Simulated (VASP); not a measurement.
A run of VASP 6.6.1 is set up as follows.

File INCAR:

```
  PREC = Accurate
  ENCUT = 400
  EDIFF = 1E-6
  ISMEAR = 0
  SIGMA = 0.005
  LREAL = False
  LASPH = True
  NELM = 120
  ALGO = Normal
  ISIF = 2
  LWAVE = False
  LCHARG = False
  GGA = RP
  NBANDS = 14
  GGA_COMPAT = False
  NELMDL = -8
```

KPOINTS

```
regular mesh
0
Gamma
  1 1 1
```

Contents of POSCAR:

```
I
1.0
   12.9797068966      0.0000000000      0.0000000000
    0.0000000000     13.4797068966      0.0000000000
    0.0000000000      0.0000000000     13.9797068966
I
2
Direct
    0.6012407500      0.5404090800      0.5099643100
    0.4080158800      0.4720564300      0.4900388200
```

Potentials or basis: VASP PAW PBE potentials, release 64 (I).

The run is started by

```sh
$ cat potpaw_PBE.64/I/POTCAR > POTCAR
$ mpirun -np 1 vasp_gam > vasp.out
```

Problem. Estimate the gap between the frontier levels.

Solution. 1.85 eV.

Problem. Estimate the largest force.

Solution. 0.106 eV/Å.

Forces in eV/Å, atoms in the order of the input:
```
I    0.099  0.037  0.011
I   -0.099 -0.037 -0.011
```

Caveat: the PAW data sets were made with another functional, which shifts forces and pressure a little; spin-orbit coupling is left out, which moves the levels of the heavy elements.

The RPBE single point behind this (2 atoms in its input) took 2.1 min on one MPI rank of Intel Xeon 8481C. The host was shared with other jobs, which can slow a run.
